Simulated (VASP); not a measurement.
Wanted: the native input for a VASP 6.6.1 run.

- Task: single point
- Functional: PBE
- Potentials or basis: VASP PAW PBE potentials, release 64 (Ge_d, Sb, Se)
- Cutoff: 520 eV
- k mesh: 8 × 8 × 8
- Occupations: gaussian, width 0.1 eV
- Spin: no spin polarisation
- Dipole correction: no
- Further INCAR settings: ALGO = Normal; EDIFF = 1e-07; NBANDS = 29

The structure of GeSb4Se lies in POSCAR:

```
GeSb4Se
1.0
    0.0000000000      4.3630895635      4.3630895635
    4.3630895635      0.0000000000      4.3630895635
    4.3630895635      4.3630895635      0.0000000000
Ge Sb Se
1 4 1
Direct
    0.0000000000      0.0000000000      0.0000000000
    0.6229675101      0.6229675101      0.1310974697
    0.6229675101      0.1310974697      0.6229675101
    0.6229675101      0.6229675101      0.6229675101
    0.1310974697      0.6229675101      0.6229675101
    0.2500000000      0.2500000000      0.2500000000
```

The cell was generated, and may not be a known phase.

These files were run (other wordings do the same):

INCAR

```
SYSTEM = GeSb4Se
  PREC = Accurate
  ENCUT = 520
  EDIFF = 1E-7
  ISMEAR = 0
  SIGMA = 0.1
  LREAL = .FALSE.
  LASPH = .TRUE.
  NELM = 80
  ALGO = Normal
  ISIF = 2
  LWAVE = .FALSE.
  LCHARG = .FALSE.
  GGA = PE
  NBANDS = 29
```

KPOINTS

```
regular mesh
0
G
  8 8 8
  0 0 0
```

Potentials or basis: VASP PAW PBE potentials, release 64 (Ge_d, Sb, Se).

Launch:

```console
$ cat potpaw_PBE.64/Ge_d/POTCAR potpaw_PBE.64/Sb/POTCAR potpaw_PBE.64/Se/POTCAR > POTCAR
$ mpirun -np 1 vasp_std > vasp.out
```

Results of the run:

The pressure is -0.1 GPa, the largest force is 0.005 eV/Å and the band gap on the k mesh is zero (bands 20 and 21 overlap by 0.49 eV).

Caveat: spin-orbit coupling is left out, which moves the levels of the heavy elements.

Run time: 86 s on 1 thread of Intel(R) Xeon(R) 6975P-C (Granite Rapids), on a shared host, peak memory 0.4 GiB.
